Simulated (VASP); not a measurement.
Set up this calculation in VASP 6.6.1, as the native input.

```yaml
Task: single point
Functional: PBE
Potentials_or_basis: VASP PAW PBE potentials, release 64 (Ti_sv, Al)
Cutoff: 500 eV
k_mesh: 14 × 14 × 14
Occupations: methfessel-paxton, width 0.1 eV
Spin: no spin polarisation
Dipole_correction: no
Further_INCAR_settings: ALGO = Normal; EDIFF = 1e-06; NBANDS = 18
```

The structure of TiAl3 lies in POSCAR:

```
TiAl3
1.0
   -1.9223757216      1.9223757216      4.3118575615
    1.9223757216     -1.9223757216      4.3118575615
    1.9223757216      1.9223757216     -4.3118575615
Ti Al
1 3
Direct
    0.0000000000      0.0000000000      0.0000000000
    0.5000000000      0.5000000000      0.0000000000
    0.7500000000      0.2500000000      0.5000000000
    0.2500000000      0.7500000000      0.5000000000
```

The input as run:

INCAR

```
SYSTEM = TiAl3
PREC = Accurate
ENCUT = 500
EDIFF = 1E-6
ISMEAR = 1
SIGMA = 0.1
LREAL = .False.
LASPH = .True.
NELM = 120
ALGO = Normal
ISIF = 2
LWAVE = .False.
LCHARG = .False.
GGA = PE
NBANDS = 18
GGA_COMPAT = .False.
```

KPOINTS

```
regular mesh
0
Gamma
  14 14 14
  0 0 0
```

Potentials or basis: VASP PAW PBE potentials, release 64 (Ti_sv, Al).

The run is started by

```sh
$ cat potpaw_PBE.64/Ti_sv/POTCAR potpaw_PBE.64/Al/POTCAR > POTCAR
$ mpirun -np 1 vasp_std > vasp.out
```

Results of the run:

The pressure is -0.1 GPa and the band gap on the k mesh is zero (an odd number of electrons rules out a gap without spin polarisation).

It took 6.9 min on 1 thread of Oxide Virtual Turin-like Processor, with other jobs on the host, peak memory 0.38 GiB.
